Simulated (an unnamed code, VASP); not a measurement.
Two plane-wave programs on GaN

Contents of INCAR:

```
ALGO = Normal
DIPOL = 0.5 0.5 0.374
EDIFF = 1E-6
ENCUT = 520
GGA = PE
GGA_COMPAT = False
IDIPOL = 3
ISIF = 2
ISMEAR = 0
IVDW = 12
LASPH = True
LCHARG = False
LDIPOL = True
LREAL = False
LWAVE = False
NBANDS = 26
NELM = 120
NELMDL = -8
PREC = Accurate
SIGMA = 0.05
```

The input KPOINTS:

```
k-points
0
Gamma
  9 9 1
```

File POSCAR:

```
GaN
1.0
    3.2065727982      0.0000000000      0.0000000000
   -1.6032863991      2.7769735023      0.0000000000
    0.0000000000      0.0000000000     17.5000000000
Ga N
2 2
Direct
    0.3333333333      0.6666666667      0.2571428571
    0.5000000000      1.3333333333      0.4914285714
    0.6666666667      0.3333333333      0.2571428571
    0.1666666667      1.6666666667      0.4914285714
```

Input for the unnamed code:

```yaml
crystal:
  lattice:
    - [3.2065727982, 0.0, 0.0]
    - [-1.6032863991, 2.7769735023, 0.0]
    - [0.0, 0.0, 17.5]
  atoms:
    - { symbol: Ga, position: [0.3333333333, 0.6666666667, 0.2571428571] }
    - { symbol: "N", position: [0.6666666667, 0.3333333333, 0.2571428571] }
    - { symbol: Ga, position: [0.5, 1.3333333333, 0.4914285714] }
    - { symbol: "N", position: [0.1666666667, 1.6666666667, 0.4914285714] }
basis:
  ecutwfc: 420
kpoints:
  mp_grid: { grid: [9, 9, 1] }
hamiltonian:
  xc: pbe
  pseudopotentials: { kind: paw, paw: { folder: soft_1 } }
  dispersion: d3bj
scf:
  occupations: { method: gaussian, width: 0.05 }
output:
  forces: true
  eigenvalues: true
efield:
  axis: 3
  dipole_correction: true
  ramp_width: 0.04
```

Alike in both runs: task single point; functional PBE; dispersion D3(BJ); k mesh 9 × 9 × 1; occupations gaussian, width 0.05 eV; no spin polarisation.

```csv
,VASP,unnamed code
version,VASP 6.6.1,unnamed code
potentials or method,"VASP PAW PBE potentials, release 64 (Ga_d, N)","scalar-relativistic, plane waves, PAW"
plane-wave cutoff (eV),520,420
valence electrons in the cell,36,36
```

VASP gave:

| Property | Result |
| --- | --- |
| gap on the k mesh at the Fermi level (eV) | 1.88 |
| least direct gap on the mesh (eV) | 2.19 |
| rms of the force components (eV/Å) | 0.040 |

Question: Which values does the unnamed code return?

Answer: gap on the k mesh at the Fermi level (eV): 1.87; least direct gap on the mesh (eV): 2.18; rms of the force components (eV/Å): 0.040.

How long it took:

- unnamed code: 14 s of wall time on 1 thread of an Arm Neoverse V2, started by `dft run input.yaml --threads 1 --pin off --max-ram 3072MiB --backend cpu --events-out ev --progress --plain --runs-dir out`.

Each time is that of a single run on a host shared with other jobs, which can slow it. A run may also have computed things that aren't shown. The unnamed code was a development build. These times show the scale of the cost.
